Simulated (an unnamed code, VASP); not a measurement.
## BN in VASP and in the unnamed code

Contents of INCAR:

```
PREC = Accurate
ENCUT = 520
EDIFF = 1E-6
ISMEAR = 0
SIGMA = 0.02
LREAL = F
LASPH = T
NELM = 100
ALGO = Normal
ISIF = 2
LWAVE = F
LCHARG = F
GGA = PE
NBANDS = 16
```

The input KPOINTS:

```
regular mesh
0
Gamma
  12 12 4
```

The input POSCAR:

```
BN
1.0
    2.5121811589      0.0000000000      0.0000000000
   -1.2560905794      2.1756127025      0.0000000000
    0.0000000000      0.0000000000      8.3431585514
B N
2 2
Direct
    0.3333333333      0.6666666667      0.2500000000
    0.6666666667      0.3333333333      0.7500000000
    0.3333333333      0.6666666667      0.7500000000
    0.6666666667      0.3333333333      0.2500000000
```

Input for the unnamed code:

```yaml
crystal:
  lattice:
    - [2.5121811618, 0.0, 0.0]
    - [-1.2560905809, 2.175612705, 0.0]
    - [0.0, 0.0, 8.3431614063]
  atoms:
    - { symbol: B, position: [0.3333333333, 0.6666666667, 0.25] }
    - { symbol: B, position: [0.6666666667, 0.3333333333, 0.75] }
    - { symbol: "N", position: [0.3333333333, 0.6666666667, 0.75] }
    - { symbol: "N", position: [0.6666666667, 0.3333333333, 0.25] }
basis:
  ecutwfc: 420
kpoints:
  mp_grid: { grid: [12, 12, 4] }
hamiltonian:
  xc: pbe
scf:
  occupations: { method: gaussian, width: 0.02 }
output:
  forces: true
  stress: true
  eigenvalues: true
```

Alike in both runs: task single point; functional PBE; k mesh 12 × 12 × 4; occupations gaussian, width 0.02 eV; no spin polarisation.

|  | VASP | unnamed code |
| --- | --- | --- |
| version | VASP 6.6.1 | unnamed code |
| potentials or method | VASP PAW PBE potentials, release 64 (B, N) | scalar-relativistic, plane waves, PAW |
| plane-wave cutoff (eV) | 520 | 420 |
| valence electrons in the cell | 16 | 16 |

```tsv
	VASP	unnamed code	unnamed code less VASP
gap on the k mesh at the Fermi level (eV)	4.40	4.40	+0.002
least direct gap on the mesh (eV)	4.66	4.66	+0.003
pressure (GPa)	0.1	0.0	-0.05
traceless stress, the component that is largest in VASP (GPa)	-0.13	0.04	+0.166
```

Cost of the runs:

|  | VASP | unnamed code |
| --- | --- | --- |
| wall time | not given | 1.8 s |
| run on | 1 core | 1 thread |
| processor | Intel Xeon 8259CL | Arm Neoverse V2 |
| launch command | `mpirun -np 1 vasp_std > vasp.out` | `dft run input.yaml --threads 1 --pin off --max-ram 2560MiB --backend cpu --events-out ev --progress --plain --runs-dir out` |

Each run was timed once on a host shared with other jobs, which can slow it. A time includes anything else that the run computed. The unnamed code was a development build. These times show the scale of the cost.
